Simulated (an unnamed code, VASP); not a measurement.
## Two plane-wave programs on TiO

Contents of INCAR:

```
SYSTEM = TiO
PREC = Accurate ; ENCUT = 520
EDIFF = 1E-6 ; ISMEAR = 0
SIGMA = 0.05 ; LREAL = .False.
LASPH = .True. ; NELM = 150
ALGO = Normal ; ISIF = 2
LWAVE = .False. ; LCHARG = .False.
ISPIN = 2 ; MAGMOM = 2 2 0 0
LORBIT = 11 ; LMAXMIX = 4
LDAU = .True. ; LDAUTYPE = 2
LDAUL = 2 -1 ; LDAUU = 2 0
LDAUJ = 0 0 ; LDAUPRINT = 1
GGA = PE ; NBANDS = 30
```

The input KPOINTS:

```
Automatic mesh
0
Gamma
  6 6 4
  0 0 0
```

Contents of POSCAR:

```
TiO
1.0
    3.4887019800      0.0000000000      0.0000000000
   -1.7443509900      3.0213045400      0.0000000000
    0.0000000000      0.0000000000      5.7136883500
Ti O
2 2
Direct
    0.6666666667      0.3333333333      0.0000000000
    0.3333333333      0.6666666667      0.5000000000
    0.6666666667      0.3333333333      0.6252000000
    0.3333333333      0.6666666667      0.1252000000
```

Input for the unnamed code:

```yaml
crystal:
  lattice:
    - [3.48870198, 0.0, 0.0]
    - [-1.74435099, 3.02130454, 0.0]
    - [0.0, 0.0, 5.71368835]
  atoms:
    - { symbol: Ti, position: [0.6666666667, 0.3333333333, 0.0], spin: 2.0 }
    - { symbol: Ti, position: [0.3333333333, 0.6666666667, 0.5], spin: 2.0 }
    - { symbol: O, position: [0.6666666667, 0.3333333333, 0.6252] }
    - { symbol: O, position: [0.3333333333, 0.6666666667, 0.1252] }
basis:
  ecutwfc: 420
  ecutrho_ratio: 4
kpoints:
  mp_grid: { grid: [6, 6, 4] }
hamiltonian:
  xc: pbe
  hubbard:
    sites: [{ site: 0, l: d, u_eff: 2.0 }, { site: 1, l: d, u_eff: 2.0 }]
scf:
  occupations: { method: gaussian, width: 0.05 }
  lower_state_search: "off"
  max_iter: 150
output:
  forces: true
  stress: true
  eigenvalues: true
  populations: true
  hubbard: { sites: [{ site: 0, l: d }, { site: 1, l: d }] }
magnetization:
  spin_polarized: true
```

Alike in both runs: task single point; functional PBE; k mesh 6 × 6 × 4; occupations gaussian, width 0.05 eV; collinear spin; Hubbard terms Ti d U = 2.0 eV.

```csv
,VASP,unnamed code
version,VASP 6.6.1,unnamed code
potentials or method,"VASP PAW PBE potentials, release 64 (Ti_sv, O), cutoff 520 eV","scalar-relativistic, plane waves, PAW"
valence electrons in the cell,36,36
```

VASP gave:

* gap on the k mesh at the Fermi level (eV): none
* pressure (GPa): -17.5
* traceless stress, the component that is largest in VASP (GPa): 1.77
* rms of the force components (eV/Å): 0.231
* net moment per atom (μB): 0.34
* size of the moment on the site where the two differ most (μB): 0.54

Problem. Estimate the unnamed code's values.

Solution. gap on the k mesh at the Fermi level (eV): none; pressure (GPa): -5.0; traceless stress, the component that is largest in VASP (GPa): -3.48; rms of the force components (eV/Å): 0.108; net moment per atom (μB): 0.99; size of the moment on the site where the two differ most (μB): 1.29.

The net moments are unlike, so the other rows may belong to different states. Site moments also hang on the region over which each program counts them. The programs project onto different local orbitals, so the same U acts differently, and such runs can settle in different states. Atom by atom the forces differ by 0.339 eV/Å (rms over components). A gap of «none» marks a metal or a gap that the smearing closes. The unnamed code's warnings: filled band counts differ across k points.

How long it took:

|  | unnamed code | VASP |
| --- | --- | --- |
| wall time | 16 s | not given |
| run on | 2 threads | 1 core |
| processor | Arm Neoverse N1 | AMD EPYC 7R43 (Zen 3) |
| launch command | `dft run input.yaml --threads 2 --pin off --max-ram 3072MiB --backend cpu --events-out ev --progress --plain --runs-dir out` | `mpirun -np 1 vasp_std > vasp.out` |

Each run was timed once on a host shared with other jobs, which can slow it. A run may also have computed things that aren't shown. The unnamed code was a development build.
